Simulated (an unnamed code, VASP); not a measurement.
BP: VASP beside the unnamed code

INCAR

```
  PREC = Accurate
  ENCUT = 500
  EDIFF = 1E-6
  ISMEAR = 0
  SIGMA = 0.01
  LREAL = False
  LASPH = True
  NELM = 120
  ALGO = Normal
  ISIF = 2
  LWAVE = False
  LCHARG = True
  GGA = PE
  LELF = True
  LVHAR = True
  NBANDS = 11
  GGA_COMPAT = False
```

File KPOINTS:

```
regular mesh
0
Gamma
  5 5 5
```

File POSCAR:

```
BP
1.0
    0.0000000000      2.2690000000      2.2690000000
    2.2690000000      0.0000000000      2.2690000000
    2.2690000000      2.2690000000      0.0000000000
B P
1 1
Direct
    0.0013807916      0.0032621148     -0.0051328222
    0.2495180967      0.2488615054      0.2517913810
```

Input for the unnamed code:

```yaml
crystal:
  lattice:
    - [0.0, 2.269, 2.269]
    - [2.269, 0.0, 2.269]
    - [2.269, 2.269, 0.0]
  atoms:
    - { symbol: B, position: [0.0013807915777618517, 0.0032621147674752665, -0.005132822176372494] }
    - { symbol: P, position: [0.24951809673760106, 0.24886150540451998, 0.2517913809672254] }
basis:
  ecutwfc: 476.19925930478996
  xc_grid: 1
kpoints:
  mp_grid:
    grid: [5, 5, 5]
hamiltonian:
  xc: pbe
scf:
  max_iter: 60
  occupations:
    method: fixed
output:
  forces: true
```

Alike in both runs: task single point; functional PBE; k mesh 5 × 5 × 5; no spin polarisation.

```csv
,VASP,unnamed code
version,VASP 6.6.1,unnamed code
potentials or method,"VASP PAW PBE potentials, release 64 (B, P), cutoff 500 eV","plane waves, PAW"
occupations,"gaussian, width 0.01 eV",fixed
valence electrons in the cell,8,8
```

|  | VASP | unnamed code | unnamed code less VASP |
| --- | --- | --- | --- |
| rms of the force components (eV/Å) | 0.218 | 0.219 | +0.0008 |

Atom by atom the forces differ by 0.001 eV/Å (rms over components).

The k mesh is coarse, so the values compare programs but aren't converged.
